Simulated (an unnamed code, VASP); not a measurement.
# NaAu7 in VASP and in the unnamed code

```
Na Au
1.0
     0.00000    4.17007    4.17007
     4.17007    0.00000    4.17007
     4.17007    4.17007    0.00000
Na Au
1 7
Direct
  0.00000 0.00000 0.00000
  0.50000 0.50000 0.50000
  0.00000 0.50000 0.00000
  0.50000 0.00000 0.00000
  0.00000 0.50000 0.50000
  0.50000 0.00000 0.50000
  0.00000 0.00000 0.50000
  0.50000 0.50000 0.00000
```

Alike in both runs: functional PBE; k mesh 8 × 8 × 8; occupations fermi-dirac, width 0.15 eV; no spin polarisation.

The unnamed code relaxed the structure, and its values are those at the end. VASP's run is a single point on that final structure, the one shown.

```csv
,VASP,unnamed code
version,VASP 6.6.1,unnamed code
potentials or method,"VASP PAW PBE potentials, release 64 (Na_pv, Au)","scalar-relativistic, plane waves, PAW"
plane-wave cutoff (eV),520,420
valence electrons in the cell,84,142
```

VASP gave:

```
gap on the k mesh at the Fermi level (eV) : none
pressure (GPa)                            : -0.1
```

Q: What did the unnamed code give for the same quantities?

A: gap on the k mesh at the Fermi level (eV): none; pressure (GPa): 0.0.

A gap of «none» marks a metal or a gap that the smearing closes. VASP's potentials hold 84 valence electrons a cell and the unnamed code's 142, so a difference there can come from the potentials and not from the codes.

Spin-orbit coupling is off throughout.

How long it took:

- unnamed code: 51 s of wall time on 1 thread of an Intel Xeon Platinum 8488C (Sapphire Rapids), started by `dft run input.yaml --threads 1 --pin off --max-ram 2048MiB --backend cpu --events-out ev --progress --plain --runs-dir out`.

Each run was timed once on a shared host, so it is rough. The unnamed code's time covers its whole relaxation, of 4 steps. The unnamed code was a development build.
